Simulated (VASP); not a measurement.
NaC3:

```
Na C
1.0
     4.25395    0.00000    0.00000
    -2.12697    3.68403    0.00000
     0.00000    0.00000    3.33267
Na C
2 6
Direct
  0.33333 0.66667 0.50000
  0.66667 0.33333 0.50000
  0.00000 0.66667 0.00000
  0.66667 0.00000 0.00000
  0.33333 0.33333 0.00000
  0.66667 0.66667 0.00000
  0.33333 0.00000 0.00000
  0.00000 0.33333 0.00000
```

```yaml
Program: VASP 6.6.1
Task: relaxation of cell and atoms
Functional: PBE
Potentials_or_basis: VASP PAW PBE potentials, release 64 (Na_sv, C)
Cutoff: 1130 eV
k_mesh: 6 × 6 × 6
Occupations: gaussian, width 0.1 eV
Spin: no spin polarisation
```

At the start: pressure 79.9 GPa; volume 6.53 Å³/atom.

Question: Where does the relaxation end?

Answer: Over 14 steps the energy falls by 597.4 meV/atom and the volume is 9.72 Å³/atom (+48.9 %); space group P6/mmm (No. 191, to 0.1 Å) before and after.

The path:
```csv
step,energy change (eV),largest force (eV/Å),pressure (GPa),volume (Å³)
1,0.0000,0.9877,79.86,52.23
2,-1.9408,0.9390,-28.01,80.81
3,-3.1841,0.9960,-2.80,67.24
4,-4.4118,0.6089,1.16,70.31
5,-4.4701,1.7127,4.69,71.36
6,-4.4413,2.7638,5.16,76.07
7,-4.6956,0.5235,3.69,73.64
8,-4.7632,0.1712,-1.33,77.13
9,-4.7645,0.0676,-2.78,78.22
10,-4.7653,0.1040,-2.28,77.83
11,-4.7726,0.3929,0.97,77.85
12,-4.7775,0.1794,-0.33,77.85
13,-4.7751,0.2752,1.09,77.66
14,-4.7792,0.0013,0.21,77.78
```

Final structure:
```
Na C
1.0
     4.38552    0.00000    0.00000
    -2.19276    3.79797    0.00000
     0.00000    0.00000    4.66955
Na C
2 6
Cartesian
  0.0000 2.5320 2.3348
  2.1928 1.2660 2.3348
  -1.4623 2.5328 0.0000
  0.7318 3.7980 0.0000
  0.7305 1.2652 4.6696
  1.4623 2.5328 0.0000
  1.4609 0.0000 0.0000
  3.6551 1.2652 0.0000
```

Caveat: the volume moved by over 15 % at a fixed basis, so the end points are rough.

The PBE cell relaxation behind this (8 atoms in its input) took 21 min on one MPI rank of Intel Xeon Platinum 8259CL (Skylake/Cascade Lake). The command was `mpirun -np 1 vasp_std > vasp.out`. The host was shared, so the time is rough.
